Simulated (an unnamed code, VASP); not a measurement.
**One calculation of LiNbO3, two programs**

```xyz
10
Lattice="2.6035 1.5031 4.7353 -2.6035 1.5031 4.7353 0.0000 -3.0062 4.7353" Properties=species:S:1:pos:R:3 pbc="T T T"
Li    0.0000    0.0000    9.1324
Li    0.0000    0.0000    5.0734
Nb    0.0000    0.0000   12.1626
Nb    0.0000    0.0000    2.0432
O    -1.0256   -1.6298    5.9985
O     1.9243   -0.0732    5.9985
O    -0.8987    1.7031    5.9985
O     1.0256    1.6298    8.2073
O    -1.9243    0.0732    8.2073
O     0.8987   -1.7031    8.2073
```

Alike in both runs: functional r2SCAN; k mesh 6 × 6 × 6; occupations gaussian, width 0.1 eV; no spin polarisation.

The unnamed code relaxed the structure, and its values are those at the end. VASP's run is a single point on that final structure, the one shown.

|  | VASP | unnamed code |
| --- | --- | --- |
| version | VASP 6.6.1 | unnamed code |
| potentials or method | VASP PAW PBE potentials, release 64 (Li_sv, Nb_sv, O), cutoff 520 eV | scalar-relativistic, plane waves, PAW |
| valence electrons in the cell | 68 | 68 |

|  | VASP | unnamed code | unnamed code less VASP |
| --- | --- | --- | --- |
| gap on the k mesh at the Fermi level (eV) | 4.41 | 4.43 | +0.012 |
| least direct gap on the mesh (eV) | 4.41 | 4.43 | +0.012 |
| rms of the force components (eV/Å) | 0.013 | 0.016 | +0.0034 |

VASP's potentials were made for PBE, not for r2SCAN. With one functional, cell and mesh, what is left measures potentials, basis and numerics.

Noted on VASP's run: the cutoff is short for stress, so the pressure is rough.

How long it took:

- unnamed code: 92 s of wall time on 1 thread of an Intel Xeon Platinum 8488C (Sapphire Rapids), started by `dft run input.yaml --threads 1 --pin off --max-ram 3072MiB --backend cpu --events-out ev --progress --plain --runs-dir out`.

Each time is that of a single run on a shared host, so it is rough. The unnamed code's time covers its whole relaxation, of 6 steps. The unnamed code was a development build. These times show the scale of the cost.
